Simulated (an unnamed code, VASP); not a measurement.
## SiBi2Te5: VASP beside the unnamed code

```
Si Bi Te
1.0
     7.14549    0.00000    0.00000
     0.00000    7.14549    0.00000
     0.00000    0.00000    5.73213
Si Bi Te
1 2 5
Direct
  0.00000 0.00000 0.98457
  0.50000 0.00000 0.84793
  0.00000 0.50000 0.84793
  0.21940 0.21940 0.22392
  0.78060 0.78060 0.22392
  0.78060 0.21940 0.22392
  0.21940 0.78060 0.22392
  0.00000 0.00000 0.50419
```

Alike in both runs: task relaxation of cell and atoms; functional PBE; k mesh 3 × 3 × 3; occupations gaussian, width 0.2 eV; no spin polarisation.

|  | VASP | unnamed code |
| --- | --- | --- |
| version | VASP 6.6.1 | unnamed code |
| potentials or method | VASP PAW PBE potentials, release 64 (Si, Bi_d, Te), cutoff 600 eV | scalar-relativistic, plane waves, PAW |
| valence electrons in the cell | 64 | 114 |

|  | VASP | unnamed code | unnamed code less VASP |
| --- | --- | --- | --- |
| gap on the k mesh at the Fermi level, each at its own relaxed structure (eV) | none | none | - |
| relaxed volume (Å³/atom) | 44.46 | 44.23 | -0.230 |
| relaxed length of the cell vector where the two differ most in proportion (Å) | 6.699 | 6.573 | -0.1259 |

A gap of «none» marks a metal or a gap that the smearing closes. VASP's potentials hold 64 valence electrons a cell and the unnamed code's 114, so a difference there can come from the potentials and not from the codes.

The k mesh is coarse, so the values compare programs but aren't converged. Neither program's run includes spin-orbit coupling. Noted on VASP's run: the volume moved by over 15 %.

Cost of the runs:

- unnamed code: 97 s of wall time on 1 thread of an Intel Xeon Platinum 8375C (Ice Lake), started by `dft run input.yaml --threads 1 --pin off --max-ram 2560MiB --backend cpu --events-out ev --progress --plain --runs-dir out`.

Each time is that of a single run on a host shared with other jobs, which can slow it. The unnamed code's time covers its whole relaxation, of 10 steps. The unnamed code was a development build.
